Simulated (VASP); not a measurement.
Wanted: the native input for a VASP 6.6.1 run.

* Task: relaxation of cell and atoms
* Functional: PBE
* Potentials or basis: VASP PAW PBE potentials, release 64 (Tl_d, Ga_d)
* Cutoff: 600 eV
* k mesh: 6 × 6 × 2
* Occupations: gaussian, width 0.1 eV
* Spin: no spin polarisation
* Dipole correction: no
* Further INCAR settings: ALGO = Fast; EDIFF = 1e-07; IBRION = 2; EDIFFG = -0.04; NSW = 90; ISIF = 3

The structure of Tl5Ga lies in POSCAR:

```
Tl5Ga
1.0
    5.6403674600      0.0000000000      0.0000000000
   -2.8201837300      4.8847015100      0.0000000000
    0.0000000000      0.0000000000      7.6922202000
Tl Ga
5 1
Direct
    0.0000000000      0.0000000000      0.3039052600
    0.0000000000      0.0000000000      0.6960947400
    0.5000000000      0.0000000000      0.0000000000
    0.0000000000      0.5000000000      0.0000000000
    0.5000000000      0.5000000000      0.0000000000
    0.0000000000      0.0000000000      0.0000000000
```

The cell was generated, and may not be a known phase.

These files were run (other wordings do the same):

INCAR

```
SYSTEM = Tl5Ga
ALGO = Fast
EDIFF = 1E-7
EDIFFG = -0.04
ENCUT = 600
GGA = PE
IBRION = 2
ISIF = 3
ISMEAR = 0
LASPH = .True.
LCHARG = .False.
LREAL = .False.
LWAVE = .False.
NELM = 100
NSW = 90
PREC = Accurate
SIGMA = 0.1
```

KPOINTS

```
k-points
0
Gamma
  6 6 2
  0 0 0
```

Potentials or basis: VASP PAW PBE potentials, release 64 (Tl_d, Ga_d).

The run is started by

```sh
$ cat potpaw_PBE.64/Tl_d/POTCAR potpaw_PBE.64/Ga_d/POTCAR > POTCAR
$ mpirun -np 1 vasp_std > vasp.out
```

It gave:

```yaml
Relaxed_volume: 51.75 Å³/atom
Relaxed_cell: a = 6.419 Å, b = 6.419 Å, c = 8.701 Å, α = 90.00°, β = 90.00°, γ = 120.00°
Space_group_after_relaxing_to_0.1_Å: P6/mmm (No. 191)
Energy_gained_by_relaxing: 540.0 meV/atom
Ionic_steps: 9
Pressure_after_relaxing: 0.0 GPa
Largest_force_after_relaxing: 0.014 eV/Å
Band_gap_on_the_k_mesh: zero (bands 39 and 40 overlap by 2.08 eV)
```

Caveat: the k points lie up to 0.36 Å⁻¹ apart in the final cell, too coarse for converged energies and pressures of a metal; the volume moved by over 15 % at a fixed basis, so the end points are rough; spin-orbit coupling is left out, which moves the levels of the heavy elements.

Run time: 22 min on 1 thread of Intel(R) Xeon(R) Platinum 8488C (Sapphire Rapids), on a shared host, peak memory 0.48 GiB.
